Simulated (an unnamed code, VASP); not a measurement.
**Two plane-wave programs on Zn3CuS4**

```
Zn Cu S
1.0
     5.38793    0.00000    0.00000
     0.00000    5.38793    0.00000
     0.00000    0.00000    5.38793
Zn Cu S
3 1 4
Direct
  0.50000 0.50000 0.00000
  0.50000 0.00000 0.50000
  0.00000 0.50000 0.50000
  0.00000 0.00000 0.00000
  0.75400 0.75400 0.24600
  0.75400 0.24600 0.75400
  0.24600 0.75400 0.75400
  0.24600 0.24600 0.24600
```

Alike in both runs: task relaxation of cell and atoms; functional PBE; k mesh 6 × 6 × 6; occupations gaussian, width 0.1 eV; no spin polarisation.

|  | VASP | unnamed code |
| --- | --- | --- |
| version | VASP 6.6.1 | unnamed code |
| potentials or method | VASP PAW PBE potentials, release 64 (Zn, Cu, S) | scalar-relativistic, plane waves, PAW |
| plane-wave cutoff (eV) | 600 | 420 |
| valence electrons in the cell | 71 | 79 |

|  | VASP | unnamed code | unnamed code less VASP |
| --- | --- | --- | --- |
| gap on the k mesh at the Fermi level, each at its own relaxed structure (eV) | none | none | - |
| relaxed volume (Å³/atom) | 19.60 | 19.55 | -0.047 |
| relaxed length of the cell vector where the two differ most in proportion (Å) | 5.392 | 5.388 | -0.0044 |

A gap of «none» marks a metal or a gap that the smearing closes. VASP's potentials hold 71 valence electrons a cell and the unnamed code's 79, so a difference there can come from the potentials and not from the codes.

Time and hardware:

- unnamed code: 9.4 s of wall time on 3 threads of an Intel Xeon Platinum 8375C (Ice Lake), started by `dft run input.yaml --threads 3 --pin off --max-ram 7680MiB --backend cpu --events-out ev --progress --plain --runs-dir out`.

Each run was timed once on a shared host, so it is rough. The unnamed code's time covers its whole relaxation, of 2 steps. The unnamed code was a development build.
